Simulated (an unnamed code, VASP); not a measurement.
# Ag in VASP and in the unnamed code

```
CELL_PARAMETERS angstrom
0.00000 2.17141 2.17141
2.17141 0.00000 2.17141
2.17141 2.17141 0.00000
ATOMIC_POSITIONS crystal
Ag 0.00000 0.00000 0.00000
```

Alike in both runs: task single point; functional PBE; k mesh 8 × 8 × 8; occupations gaussian, width 0.1 eV; no spin polarisation.

|  | VASP | unnamed code |
| --- | --- | --- |
| version | VASP 6.6.1 | unnamed code |
| potentials or method | VASP PAW PBE potentials, release 64 (Ag) | scalar-relativistic, plane waves, PAW |
| plane-wave cutoff (eV) | 500 | 420 |
| valence electrons in the cell | 11 | 19 |

```csv
,VASP,unnamed code,unnamed code less VASP
gap on the k mesh at the Fermi level (eV),none,none,-
pressure (GPa),-7.9,-7.9,-0.01
```

A gap of «none» marks a metal or a gap that the smearing closes. With one functional, cell and mesh, what is left measures potentials, basis and numerics. VASP's potentials hold 11 valence electrons a cell and the unnamed code's 19, so a difference there can come from the potentials and not from the codes.

Time and hardware:

- unnamed code: 0.54 s of wall time on 1 thread of an Intel Xeon Platinum 8488C (Sapphire Rapids), started by `dft run input.yaml --threads 1 --pin off --max-ram 2560MiB --backend cpu --events-out ev --progress --plain --runs-dir out`.

Each run was timed once on a shared host, so it is rough. A time includes anything else that the run computed. The unnamed code was a development build. These times show the scale of the cost.
